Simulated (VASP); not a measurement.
# Pt (Im-3m) in VASP: notebook, part 2 of 2

VASP 6.6.1.

## 3. Single point, PBE (volume scaled by 1.06)

File INCAR:

```
PREC     = Accurate       # precision mode
ENCUT    = 520            # plane-wave cutoff, eV
EDIFF    = 1E-6           # SCF threshold, eV
ISMEAR   = -1             # smearing method
SIGMA    = 0.05           # smearing width, eV
LREAL    = False          # projectors in reciprocal space
LASPH    = True           # aspherical terms in the spheres
NELM     = 100            # most SCF steps
ALGO     = Normal         # electronic algorithm
ISIF     = 2              # what is computed and relaxed
LWAVE    = False          # write WAVECAR
LCHARG   = False          # write CHGCAR
GGA      = PE             # functional
NBANDS   = 11             # bands
```

File KPOINTS:

```
Automatic mesh
0
Gamma
  15 15 15
```

File POSCAR:

```
Pt
1.0
   -1.6123403377      1.6123403377      1.6123403377
    1.6123403377     -1.6123403377      1.6123403377
    1.6123403377      1.6123403377     -1.6123403377
Pt
1
Direct
    0.0000000000      0.0000000000      0.0000000000
```

Potentials or basis: VASP PAW PBE potentials, release 64 (Pt).

Launch:

```console
$ cat potpaw_PBE.64/Pt/POTCAR > POTCAR
$ mpirun -np 1 vasp_std > vasp.out
```

OUTCAR:

```text
PREC = Accurate
   ENCUT = 520
   EDIFF = 1E-6
   ISMEAR = -1
   LREAL = False
   LASPH = True
   NELM = 100
   ISIF = 2
   GGA = PE

 ion  position               nearest neighbor table
   1  0.000  0.000  0.000-

  LATTYP: Found a body centered cubic cell.
 ALAT       =     3.2246806754

  Lattice vectors:

 A1 = (  -1.6123403377,   1.6123403377,   1.6123403377)
 A2 = (   1.6123403377,  -1.6123403377,   1.6123403377)
 A3 = (   1.6123403377,   1.6123403377,  -1.6123403377)

Analysis of symmetry for initial positions (statically):
=====================================================================
 Subroutine PRICEL returns:
 Original cell was already a primitive cell.

 Routine SETGRP: Setting up the symmetry group for a
 body centered cubic supercell.

 Subroutine GETGRP returns: Found 48 space group operations
 (whereof 48 operations were pure point group operations)
 out of a pool of 48 trial point group operations.

The static configuration has the point symmetry O_h .

Analysis of symmetry for dynamics (positions and initial velocities):
=====================================================================
 Subroutine PRICEL returns:
 Original cell was already a primitive cell.

 Routine SETGRP: Setting up the symmetry group for a
 body centered cubic supercell.

 Subroutine GETGRP returns: Found 48 space group operations
 (whereof 48 operations were pure point group operations)
 out of a pool of 48 trial point group operations.

The dynamic configuration has the point symmetry O_h .

 Subroutine INISYM returns: Found 48 space group operations
 (whereof 48 operations are pure point group operations),
 and found     1 'primitive' translations

----------------------------------------------------------------------------------------

                                     Primitive cell

  volume of cell :      16.7660

  direct lattice vectors                    reciprocal lattice vectors
    -1.612340338  1.612340338  1.612340338     0.000000000  0.310108225  0.310108225
     1.612340338 -1.612340338  1.612340338     0.310108225  0.000000000  0.310108225
     1.612340338  1.612340338 -1.612340338     0.310108225  0.310108225  0.000000000

  length of vectors
     2.792655384  2.792655384  2.792655384     0.438559257  0.438559257  0.438559257

  position of ions in fractional coordinates (direct lattice)
     0.000000000  0.000000000  0.000000000

  ion indices of the primitive-cell ions
   primitive index   ion index
                 1           1

----------------------------------------------------------------------------------------

 KPOINTS: Automatic mesh

Automatic generation of k-mesh.
 Grid dimensions read from file:
 generate k-points for:   15   15   15

 Generating k-lattice:

  Cartesian coordinates                     Fractional coordinates (reciprocal lattice)
     0.000000000  0.020673882  0.020673882     0.066666667  0.000000000  0.000000000
     0.020673882  0.000000000  0.020673882     0.000000000  0.066666667  0.000000000
     0.020673882  0.020673882  0.000000000     0.000000000  0.000000000  0.066666667

  Length of vectors
     0.029237284  0.029237284  0.029237284

  Shift w.r.t. Gamma in fractional coordinates (k-lattice)
     0.000000000  0.000000000  0.000000000

 Subroutine IBZKPT returns following result:
 ===========================================

 Found    120 irreducible k-points:

 Following reciprocal coordinates:
            Coordinates               Weight
  0.000000  0.000000  0.000000      1.000000
  0.066667  0.000000  0.000000     12.000000
  0.133333  0.000000  0.000000     12.000000
  0.200000  0.000000  0.000000     12.000000
  0.266667  0.000000  0.000000     12.000000
  0.333333  0.000000  0.000000     12.000000
[... 16 lines left out ...]
  0.333333  0.200000  0.000000     48.000000
  0.400000  0.200000 -0.000000     24.000000
 [... further k-points ...]
   k-points           NKPTS =    120   k-points in BZ     NKDIM =    120   number of bands    NBANDS=     11
   number of dos      NEDOS =    301   number of ions     NIONS =      1
   total plane-waves  NPLWV =  13824
   dimension x,y,z NGX =    24 NGY =   24 NGZ =   24
   dimension x,y,z NGXF=    48 NGYF=   48 NGZF=   48
   ions per type =               1
   NGX,Y,Z   is equivalent  to a cutoff of  14.29, 14.29, 14.29 a.u.
   NGXF,Y,Z  is equivalent  to a cutoff of  28.57, 28.57, 28.57 a.u.
 SYSTEM =  unknown system
   PREC   = accura    normal or accurate (medium, high low for compatibility)
   ISTART =      0    job   : 0-new  1-cont  2-samecut
   ICHARG =      2    charge: 1-file 2-atom 10-const
   ISPIN  =      1    spin polarized calculation?
   LNONCOLLINEAR =      F non collinear calculations
   LSORBIT =      F    spin-orbit coupling
   LASPH  =      T    aspherical Exc in radial PAW
   ENCUT  =  520.0 eV  38.22 Ry    6.18 a.u.   5.19  5.19  5.19*2*pi/ulx,y,z
   NELM   =    100;   NELMIN=  2; NELMDL= -5     # of ELM steps
   EDIFF  = 0.1E-05   stopping-criterion for ELM
   LREAL  =      F    real-space projection
   EDIFFG = 0.1E-04   stopping-criterion for IOM
   NSW    =      0    number of steps for IOM
   IBRION =     -1    ionic relax: 0-MD 1-quasi-New 2-CG
   NFREE  =      0    steps in history (QN), initial steepest desc. (CG)
   ISIF   =      2    stress and relaxation
   ISYM   =      2    0-nonsym 1-usesym 2-fastsym
   POTIM  = 0.5000    time-step for ionic-motion
   TEBEG  =    0.0;   TEEND  =   0.0 temperature during run
   PSTRESS=    0.0 pullay stress
   NELECT =      10.0000    total number of electrons
   NUPDOWN=      -1.0000    fix difference up-down
   EMIN   =  10.00;   EMAX   =-10.00  energy-range for DOS
   EFERMI =   0.00;   METHOD = LEGACY
   ISMEAR =    -1;   SIGMA  =   0.05  broadening in eV -4-tet -1-fermi 0-gaus
   EFERMI_NEDOS =   21; number of points for ismear=-14 and -15
   IALGO  =     38    algorithm
   IMIX   =      4    mixing-type and parameters
     AMIX     =   0.40;   BMIX     =  1.00
     AMIX_MAG =   1.60;   BMIX_MAG =  1.00
  volume/ion in A,a.u.               =      16.77       113.14
  Fermi-wavevector in a.u.,A,eV,Ry     =   1.378049  2.604136 25.837737  1.899020
  Thomas-Fermi vector in A             =   2.503147
   LORBIT       =      0    0 simple, 1 ext, 2 COOP (PROOUT), +10 PAW based schemes
   GGA     = PE    functional components
   LHFCALC =     F    Hartree Fock is set to
   AEXX    =    0.0000 exact exchange contribution
   IVDW    =     0    specifies the selected vdW correction
   LEPSILON=     F    determine dielectric tensor
   LRPA    =     F    only Hartree local field effects (RPA)
 non-spin polarized calculation
  energy-cutoff  :      520.00
  volume of cell :       16.77
 maximum number of plane-waves:       466
 NGX is ok and might be reduce to    24
   NGX = 11   NGY = 11   NGZ = 11

 number of electron      10.0000001 magnetization

 Free energy of the ion-electron system (eV)
  ---------------------------------------------------
  ext. energy  EPLUGINS =         0.00000000
  ---------------------------------------------------
  free energy    TOTEN  =        -5.97578696 eV

  energy without entropy =       -5.96920673  energy(sigma->0) =       -5.97249685

 E-fermi :   9.2037     XC(G=0): -12.8528

 val. band max:        9.1801912803   @ k =  -0.2667   0.3333   0.1333
 cond. band min:       9.2158598132   @ k =  -0.4000   0.4000   0.4000
 fundamental gap:      0.0356685330
 Fermi energy:         9.2036622057

 k-point     1 :       0.0000    0.0000    0.0000
  band No.  band energies     occupation
      1       0.2787      2.00000
      2       6.0048      2.00000
      3       6.0048      2.00000
      4       6.0048      2.00000
      5       8.2765      2.00000
      6       8.2765      2.00000
      7      26.2733      0.00000
      8      26.2733      0.00000
      9      26.2733      0.00000
     10      35.5236      0.00000
     11      35.5754      0.00000

 k-point     2 :       0.0667    0.0000    0.0000
  band No.  band energies     occupation
      1       0.4496      2.00000
      2       5.9411      2.00000
      3       6.0056      2.00000
      4       6.1369      2.00000
      5       8.1962      2.00000
      6       8.2808      2.00000
      7      26.3422      0.00000
      8      26.3655      0.00000
      9      26.5165      0.00000
     10      33.2873      0.00000
     11      33.6496      0.00000
[... 295 lines left out ...]
 k-point    24 :       0.4000    0.2000   -0.0000
  band No.  band energies     occupation
      1       3.9550      2.00000
      2       4.9995      2.00000
      3       6.7158      2.00000
      4       8.0971      2.00000
      5       8.8680      1.99757
      6      13.5626      0.00000
      7      14.5855      0.00000
      8      20.1372      0.00000
      9      24.3826      0.00000
     10      31.4810      0.00000
     11      32.1103      0.00000

 [... further k-points ...]
[... 5 lines left out ...]
  --------------------------------------------------------------------------------------
  -------------------------------------------------------------------------------------
  Total       -1.2729373     -1.2729373     -1.2729373      0.0000000      0.0000000     -0.0000000
  in kB     -121.6430939   -121.6430939   -121.6430939      0.0000000      0.0000000     -0.0000000
  external PRESSURE =    -121.6430939 kB  Pullay stress =       0.0000000 kB

 VOLUME and BASIS-vectors are now :
 -----------------------------------------------------------------------------
  energy-cutoff  :      520.00
  volume of cell :       16.77
      direct lattice vectors                 reciprocal lattice vectors
    -1.612340338  1.612340338  1.612340338     0.000000000  0.310108225  0.310108225
     1.612340338 -1.612340338  1.612340338     0.310108225  0.000000000  0.310108225
     1.612340338  1.612340338 -1.612340338     0.310108225  0.310108225  0.000000000

 POSITION                                       TOTAL-FORCE (eV/Angst)
 -----------------------------------------------------------------------------------
      0.00000      0.00000      0.00000         0.000000      0.000000      0.000000
 -----------------------------------------------------------------------------------
    total drift:                               -0.000000      0.000000     -0.000000

  FREE ENERGIE OF THE ION-ELECTRON SYSTEM (eV)
  ---------------------------------------------------
  free  energy   TOTEN  =        -5.9757869559 eV

  energy  without entropy=       -5.9692067349  energy(sigma->0) =       -5.97249685
```

Run time: 24 s. Hardware: 1 thread of Intel Xeon Platinum 8375C at 2.90GHz (Ice Lake), shared host; peak memory 0.15 GiB.

What came out:

* Free energy: -5.9758 eV
* Pressure: -12.2 GPa
* Band gap on the k mesh: zero (band 5 reaches 10.02 eV, above the bottom of band 6 at 8.15 eV)

Caveat: spin-orbit coupling is left out, which moves the levels of the heavy elements.
